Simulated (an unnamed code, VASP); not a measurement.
# One calculation of CdO, two programs

The input POSCAR:

```
CdO
1.0
    0.0000000000      2.3804180193      2.3804180193
    2.3804180193      0.0000000000      2.3804180193
    2.3804180193      2.3804180193      0.0000000000
Cd O
1 1
Direct
    0.0000000000      0.0000000000      0.0000000000
    0.5000000000      0.5000000000      0.5000000000
```

INCAR.step1

```
ALGO     = Normal         # electronic algorithm
EDIFF    = 1E-5           # SCF threshold, eV
ENCUT    = 770            # plane-wave cutoff, eV
GGA      = PE             # functional
GGA_COMPAT= F            
ISMEAR   = 0              # smearing method
LASPH    = T              # aspherical terms in the spheres
LCHARG   = F              # write CHGCAR
LREAL    = F              # projectors in reciprocal space
LWAVE    = T              # write WAVECAR
NBANDS   = 20             # bands
NELM     = 120            # most SCF steps
PREC     = Accurate       # precision mode
SIGMA    = 0.01           # smearing width, eV
```

The input INCAR.step2:

```
ALGO     = Normal         # electronic algorithm
EDIFF    = 1E-6           # SCF threshold, eV
ENCUT    = 770            # plane-wave cutoff, eV
GGA_COMPAT= F            
ISIF     = 2              # what is computed and relaxed
ISMEAR   = 0              # smearing method
ISTART   = 1            
LASPH    = T              # aspherical terms in the spheres
LCHARG   = T              # write CHGCAR
LELF     = T              # ELF
LMIXTAU  = T            
LREAL    = F              # projectors in reciprocal space
LVHAR    = T            
LWAVE    = F              # write WAVECAR
METAGGA  = R2SCAN         # meta-GGA
NBANDS   = 20             # bands
NELM     = 120            # most SCF steps
PREC     = Accurate       # precision mode
SIGMA    = 0.01           # smearing width, eV
```

KPOINTS

```
k-points
0
Gamma
  8 8 8
```

Input for the unnamed code:

```yaml
crystal:
  lattice:
    - [0.0, 2.3804180192755062, 2.3804180192755062]
    - [2.3804180192755062, 0.0, 2.3804180192755062]
    - [2.3804180192755062, 2.3804180192755062, 0.0]
  atoms:
    - { symbol: Cd, position: [0.0, 0.0, 0.0] }
    - { symbol: O, position: [0.5, 0.5, 0.5] }
basis:
  ecutwfc: 530.0
kpoints:
  mp_grid:
    grid: [8, 8, 8]
hamiltonian:
  xc: r2scan
scf:
  occupations:
    method: fixed
output:
  stress: true
```

Alike in both runs: task single point; functional r2SCAN; k mesh 8 × 8 × 8; no spin polarisation.

```csv
,VASP,unnamed code
version,VASP 6.6.1,unnamed code
potentials or method,"VASP PAW PBE potentials, release 64 (Cd_sv_GW, O), cutoff 770 eV","plane waves, PAW"
occupations,"gaussian, width 0.01 eV",fixed
valence electrons in the cell,26,26
```

VASP gave:

```
pressure (GPa) : -5.1
```

Q: Which values does the unnamed code return?

A: Pressure (GPa): -4.8.

VASP's potentials were made for PBE, not for r2SCAN. The unnamed code's warnings: metallic iterate.
